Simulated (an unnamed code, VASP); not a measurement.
**W: VASP beside the unnamed code**

The input INCAR:

```
SYSTEM = W
PREC     = Accurate       ! precision mode
ENCUT    = 520            ! plane-wave cutoff, eV
EDIFF    = 1E-6           ! SCF threshold, eV
ISMEAR   = -1             ! smearing method
SIGMA    = 0.1            ! smearing width, eV
LREAL    = .False.        ! projectors in reciprocal space
LASPH    = .True.         ! aspherical terms in the spheres
NELM     = 100            ! most SCF steps
ALGO     = Normal         ! electronic algorithm
ISIF     = 2              ! what is computed and relaxed
LWAVE    = .False.        ! write WAVECAR
LCHARG   = .False.        ! write CHGCAR
GGA      = CA             ! functional
NBANDS   = 13             ! bands
```

The input KPOINTS:

```
Automatic mesh
0
Gamma
  14 14 14
  0 0 0
```

The input POSCAR:

```
W
1.0
    2.5576929354      0.0000000000      0.0000000000
    0.0000000000      2.5576929354      0.0000000000
    0.0000000000      0.0000000000      2.5576929354
W
1
Direct
    0.0000000000      0.0000000000      0.0000000000
```

Input for the unnamed code:

```yaml
crystal:
  lattice:
    - [2.5576929354, 0.0, 0.0]
    - [0.0, 2.5576929354, 0.0]
    - [0.0, 0.0, 2.5576929354]
  atoms:
    - { symbol: W, position: [0.0, 0.0, 0.0] }
hamiltonian:
  xc: lda
  pseudopotentials:
    kind: paw
    paw:
      W: "pseudopotentials/W.paw"
basis:
  ecutwfc: 420
  fft_grid_basis: typed
kpoints:
  mp_grid: { grid: [14, 14, 14], shift: [0, 0, 0] }
magnetization:
  spin_polarized: false
scf:
  occupations: { method: fermi_dirac, width: 0.1 }
  lower_state_search: "off"
output:
  stress: true
```

Alike in both runs: task single point; functional LDA; k mesh 14 × 14 × 14; occupations fermi-dirac, width 0.1 eV; no spin polarisation.

```csv
,VASP,unnamed code
version,VASP 6.6.1,unnamed code
potentials or method,"VASP PAW LDA potentials, release 64 (W_sv), cutoff 520 eV","plane waves (420 eV) with PAW, scalar-relativistic"
valence electrons in the cell,14,14
```

```csv
,VASP,unnamed code,unnamed code less VASP
pressure (GPa),12.1,10.1,-1.97
```

LDA's correlation is that of Perdew and Zunger in VASP and of Perdew and Wang (1992) in the unnamed code.

Spin-orbit coupling is off throughout.

Time and hardware:

|  | VASP | unnamed code |
| --- | --- | --- |
| wall time | not given | 0.6 s |
| run on | 1 core | 2 threads |
| processor | Intel Xeon 6975P-C (Granite Rapids) | Intel Xeon Platinum 8559C (Emerald Rapids) |
| launch command | `mpirun -np 1 vasp_std > vasp.out` | not recorded |

Each run was timed once on a host shared with other jobs, which can slow it. A time includes anything else that the run computed. The unnamed code was a development build.
